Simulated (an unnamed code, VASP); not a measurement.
This is a calculation of HgTe for the unnamed code.

Contents of input.yaml:

```yaml
crystal:
  lattice:
    - [0.0, 3.18, 3.18]
    - [3.18, 0.0, 3.18]
    - [3.18, 3.18, 0.0]
  atoms:
    - { symbol: Hg, position: [0.0, 0.0, 0.0] }
    - { symbol: Te, position: [0.5, 0.5, 0.5] }
hamiltonian:
  xc: rpbe
  pseudopotentials: { kind: paw }
  dispersion: d3bj
kpoints:
  mp_grid: { grid: [7, 7, 7] }
scf:
  occupations: { method: fermi_dirac, width: 0.05 }
output:
  forces: true
  stress: true
  eigenvalues: true
relax:
  f_tol: 0.01
  max_steps: 40
  cell: { stress_tol: 0.05 }
```

Potentials or basis: unnamed-code PAW.

Command:

```bash
$ dft run input.yaml --threads 2 --pin off --max-ram 5632MiB --backend cpu --events-out ev --progress --plain --runs-dir out
```

Problem. Translate it to VASP 6.6.1. Potentials there: VASP PAW PBE potentials, release 64 (Hg, Te).

Solution. As run (the cutoff follows the program's own potentials):

INCAR

```
SYSTEM = HgTe
PREC = Accurate ; ENCUT = 600
EDIFF = 1E-6 ; ISMEAR = -1
SIGMA = 0.05 ; LREAL = .FALSE.
LASPH = .TRUE. ; NELM = 100
ALGO = Normal ; ISIF = 3
LWAVE = .FALSE. ; LCHARG = .FALSE.
GGA = RP ; IVDW = 12
IBRION = 2 ; NSW = 60
EDIFFG = -0.01
```

KPOINTS

```
Automatic mesh
0
G
  7 7 7
  0 0 0
```

The input POSCAR:

```
HgTe
1.0
    0.0000000000      3.1800000000      3.1800000000
    3.1800000000      0.0000000000      3.1800000000
    3.1800000000      3.1800000000      0.0000000000
Hg Te
1 1
Direct
    0.0000000000      0.0000000000      0.0000000000
    0.5000000000      0.5000000000      0.5000000000
```

Potentials or basis: VASP PAW PBE potentials, release 64 (Hg, Te).

Run with:

```sh
$ cat potpaw_PBE.64/Hg/POTCAR potpaw_PBE.64/Te/POTCAR > POTCAR
$ mpirun -np 1 vasp_std > vasp.out
```

Both were run:

|  | VASP | unnamed code | unnamed code less VASP |
| --- | --- | --- | --- |
| gap on the k mesh at the Fermi level, each at its own relaxed structure (eV) | none | none | - |
| relaxed volume (Å³/atom) | 22.70 | 22.61 | -0.086 |
| relaxed cell length with the largest relative difference (Å) | 4.004 | 3.999 | -0.0051 |

VASP's potentials were made for PBE, not for RPBE. A gap of «none» marks a metal or a gap that the smearing closes. VASP's potentials hold 18 valence electrons a cell and the unnamed code's 36, so a difference there can come from the potentials and not from the codes.

Neither program's run includes spin-orbit coupling. Noted on VASP's run: the volume moved by over 15 %. Noted on the unnamed code's run: the volume moved by over 15 %; the plane-wave basis is chosen anew once the cell has moved, so the energies of steps on either side of that aren't comparable.

Run times:

- unnamed code: 5 s of wall time on 2 threads of an Arm Neoverse V2, started by `dft run input.yaml --threads 2 --pin off --max-ram 5632MiB --backend cpu --events-out ev --progress --plain --runs-dir out`.

Each time is that of a single run on a host shared with other jobs, which can slow it. The unnamed code's time covers its whole relaxation, of 6 steps. The unnamed code was a development build.
